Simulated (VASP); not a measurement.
PtSe2, 3 atoms in the cell. The structure is trigonal, space group P-3m1 (No. 164). Conventional cell: a = 3.724 Å, b = 3.724 Å, c = 5.062 Å, α = 90.00°, β = 90.00°, γ = 120.00°. Pt (site symmetry -3m) has 6 Se at 2.49 Å within 3.3 Å. Se (site symmetry 3m) has 3 Pt at 2.49 Å and 6 Se at 3.32 Å within 3.4 Å. 

```yaml
Program: VASP 6.6.1
Task: relaxation of cell and atoms
Functional: PBE
Potentials_or_basis: VASP PAW PBE potentials, release 64 (Pt, Se)
Cutoff: 500 eV
k_mesh: 12 × 12 × 8
Occupations: gaussian, width 0.1 eV
Spin: no spin polarisation
Dipole_correction: no
Second_try: timeout
Further_INCAR_settings: ALGO = Normal; EDIFF = 1e-07; IBRION = 2; EDIFFG = -0.005; NSW = 100; ISIF = 3
```

Potentials or basis: VASP PAW PBE potentials, release 64 (Pt, Se).

Command:

```sh
$ cat potpaw_PBE.64/Pt/POTCAR potpaw_PBE.64/Se/POTCAR > POTCAR
$ mpirun -np 8 vasp_std > vasp.out
```

Hardware: 8 MPI ranks on AMD EPYC 7R13 Processor (Zen 3), with other jobs on the host.

Task: How long does it take, and how much memory?

Result: Run time: 6.2 min on 8 MPI ranks on AMD EPYC 7R13 Processor (Zen 3), with other jobs on the host, peak memory 0.29 GiB a rank. Counts: scf iterations 330, k points 131, ion steps 40.
